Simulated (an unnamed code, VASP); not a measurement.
One calculation of Cu, two programs

```xyz
2
Lattice="2.5305 0.0000 0.0000 -1.2653 2.1915 0.0000 0.0000 0.0000 4.1299" Properties=species:S:1:pos:R:3 pbc="T T T"
Cu    0.0000    1.4610    1.0325
Cu    1.2653    0.7305    3.0974
```

Alike in both runs: functional r2SCAN; k mesh 18 × 18 × 10; occupations gaussian, width 0.1 eV; no spin polarisation.

The unnamed code relaxed the structure, and its values are those at the end. VASP's run is a single point on that final structure, the one shown.

|  | VASP | unnamed code |
| --- | --- | --- |
| version | VASP 6.6.1 | unnamed code |
| potentials or method | VASP PAW PBE potentials, release 64 (Cu) | scalar-relativistic, plane waves, PAW |
| plane-wave cutoff (eV) | 520 | 500 |
| valence electrons in the cell | 22 | 38 |

VASP gave:

| Item | Value |
| --- | --- |
| gap on the k mesh at the Fermi level (eV) | none |
| pressure (GPa) | 0.8 |

Problem. What did the unnamed code give for the same quantities?

Solution. gap on the k mesh at the Fermi level (eV): none; pressure (GPa): 0.0.

VASP's potentials were made for PBE, not for r2SCAN. A gap of «none» marks a metal or a gap that the smearing closes. With one functional, cell and mesh, what is left measures potentials, basis and numerics. VASP's potentials hold 22 valence electrons a cell and the unnamed code's 38, so a difference there can come from the potentials and not from the codes.

Cost of the runs:

- unnamed code: 26 s of wall time on 1 thread of an Intel Xeon 6975P-C (Granite Rapids), started by `dft run input.yaml --threads 1 --pin off --max-ram 2560MiB --backend cpu --events-out ev --progress --plain --runs-dir out`.

Each time is that of a single run on a shared host, so it is rough. The unnamed code's time covers its whole relaxation, of 4 steps. The unnamed code was a development build.
